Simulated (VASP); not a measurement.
A run of VASP 6.6.1:

File INCAR:

```
PREC = Accurate ; ENCUT = 520
EDIFF = 1E-6 ; ISMEAR = -1
SIGMA = 0.01 ; LREAL = Auto
LASPH = True ; NELM = 150
ALGO = Normal ; ISIF = 2
LWAVE = False ; LCHARG = False
ISPIN = 2 ; MAGMOM = 0 0 0 0 0 0 0 0.02 0 0 0 0 0.01 0 0 0.08 0 0 0.06 0.02 0 0.07 0.14 0 0 0.03 0.08 0 0.01 0.07 -0.01 0 0
LORBIT = 11 ; NUPDOWN = 1.0
LMAXMIX = 4 ; GGA = PE
NBANDS = 176
```

The input KPOINTS:

```
Automatic mesh
0
Gamma
  1 1 1
  0.25 0.25 0.25
```

File POSCAR:

```
Ga16CuN16
1.0
    6.4372426900      0.0000000000      0.0000000000
   -3.2186213500      5.5748157000      0.0000000000
    0.0000000000      0.0000000000     10.4870679900
Ga N Cu
16 16 1
Direct
    0.3467514234      0.1721538525      0.2559906165
    0.1665665770      0.3347807534      0.4999404986
    0.3370125442      0.1659886263      0.7438358374
    0.1683778649      0.3368834238      0.9892828968
    0.3329416931      0.6672923735      0.2565691385
    0.1658955397      0.8334533821      0.4993052400
    0.3352044206      0.6659339429      0.7447281745
    0.1657369762      0.8342367264      0.9904540535
    0.8255733958      0.1742902460      0.2584150310
    0.6652143517      0.3344786806      0.5012001453
    0.8341990994      0.1670299163      0.7439333861
    0.6666978779      0.3334173002      0.9941387822
    0.8275933278      0.6536799055      0.2560759597
    0.6653432275      0.8338637993      0.4998316980
    0.8343157741      0.6630059537      0.7434481218
    0.6654006961      0.8329661912      0.9892286395
    0.3337586078      0.1673316304      0.4406991548
    0.1718123028      0.3438771976      0.1965402534
    0.3426198984      0.1715506039      0.9286764431
    0.1684512341      0.3325822951      0.6865413676
    0.3330110376      0.6669059930      0.4433278209
    0.1707177475      0.8290570036      0.1938338725
    0.3338547555      0.6683535745      0.9341145694
    0.1681295131      0.8324901216      0.6856584707
    0.8323434926      0.1684062847      0.4425398981
    0.6668016556      0.3337258306      0.1853732618
    0.8306012925      0.1719255042      0.9293464112
    0.6675386190      0.3322289201      0.6837406801
    0.8320514956      0.6659054218      0.4408917730
    0.6564678467      0.8284941151      0.1970675695
    0.8292116975      0.6571325757      0.9280439499
    0.6687416596      0.8328759640      0.6864490634
   -0.0039381862      0.0051910236      0.1247810161
```

Potentials or basis: VASP PAW PBE potentials, release 64 (Ga_d, N, Cu).

Command:

```sh
$ cat potpaw_PBE.64/Ga_d/POTCAR potpaw_PBE.64/N/POTCAR potpaw_PBE.64/Cu/POTCAR > POTCAR
$ mpirun -np 1 vasp_std > vasp.out
```

Hardware: 1 thread of Intel(R) Xeon(R) Platinum 8488C (Sapphire Rapids), with other jobs on the host.

**Question.** How long does it take, and how much memory?

**Answer.** Run time: 42 min on 1 thread of Intel(R) Xeon(R) Platinum 8488C (Sapphire Rapids), with other jobs on the host, peak memory 0.89 GiB. Counts: scf iterations 20, k points 6.
